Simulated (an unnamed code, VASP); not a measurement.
# One calculation of ZnAu, two programs

The input INCAR:

```
PREC     = Accurate       # precision mode
ENCUT    = 520            # plane-wave cutoff, eV
EDIFF    = 1E-6           # SCF threshold, eV
ISMEAR   = 0              # smearing method
SIGMA    = 0.15           # smearing width, eV
LREAL    = F              # projectors in reciprocal space
LASPH    = T              # aspherical terms in the spheres
NELM     = 80             # most SCF steps
ALGO     = Fast           # electronic algorithm
ISIF     = 2              # what is computed and relaxed
LWAVE    = F              # write WAVECAR
LCHARG   = F              # write CHGCAR
GGA      = PE             # functional
NBANDS   = 18             # bands
```

Contents of KPOINTS:

```
Automatic mesh
0
Gamma
  16 16 16
```

POSCAR

```
ZnAu
1.0
    3.1470000000      0.0000000000      0.0000000000
    0.0000000000      3.1470000000      0.0000000000
    0.0000000000      0.0000000000      3.1470000000
Zn Au
1 1
Direct
    0.5000000000      0.5000000000      0.5000000000
    0.0091730262      0.0091730262      0.0091730262
```

Input for the unnamed code:

```yaml
crystal:
  lattice:
    - [3.147, 0.0, 0.0]
    - [0.0, 3.147, 0.0]
    - [0.0, 0.0, 3.147]
  atoms:
    - { symbol: Zn, position: [0.5, 0.5, 0.5] }
    - { symbol: Au, position: [0.0091730262, 0.0091730262, 0.0091730262] }
basis:
  ecutwfc: 420
kpoints:
  mp_grid: { grid: [16, 16, 16] }
hamiltonian:
  xc: pbe
scf:
  occupations: { method: gaussian, width: 0.15 }
output:
  forces: true
  stress: true
  eigenvalues: true
```

Change from the starting cell: all Au atoms moved -0.050 Å, as atom 2 towards its neighbour atom 1 (Zn) at 2.725 Å.

Alike in both runs: task single point; functional PBE; k mesh 16 × 16 × 16; occupations gaussian, width 0.15 eV; no spin polarisation.

|  | VASP | unnamed code |
| --- | --- | --- |
| version | VASP 6.6.1 | unnamed code |
| potentials or method | VASP PAW PBE potentials, release 64 (Zn, Au) | scalar-relativistic, plane waves, PAW |
| plane-wave cutoff (eV) | 520 | 420 |
| valence electrons in the cell | 23 | 31 |

The unnamed code gave:

| Quantity | Value |
| --- | --- |
| gap on the k mesh at the Fermi level (eV) | none |
| pressure (GPa) | 4.9 |
| traceless stress, the component that is largest in VASP (GPa) | 0.08 |
| rms of the force components (eV/Å) | 0.109 |

Question: Estimate VASP's values.

Answer: gap on the k mesh at the Fermi level (eV): none; pressure (GPa): 5.0; traceless stress, the component that is largest in VASP (GPa): 0.09; rms of the force components (eV/Å): 0.111.

Atom by atom the forces differ by 0.002 eV/Å (rms over components). A gap of «none» marks a metal or a gap that the smearing closes. VASP's potentials hold 23 valence electrons a cell and the unnamed code's 31, so a difference there can come from the potentials and not from the codes.

Neither program's run includes spin-orbit coupling.
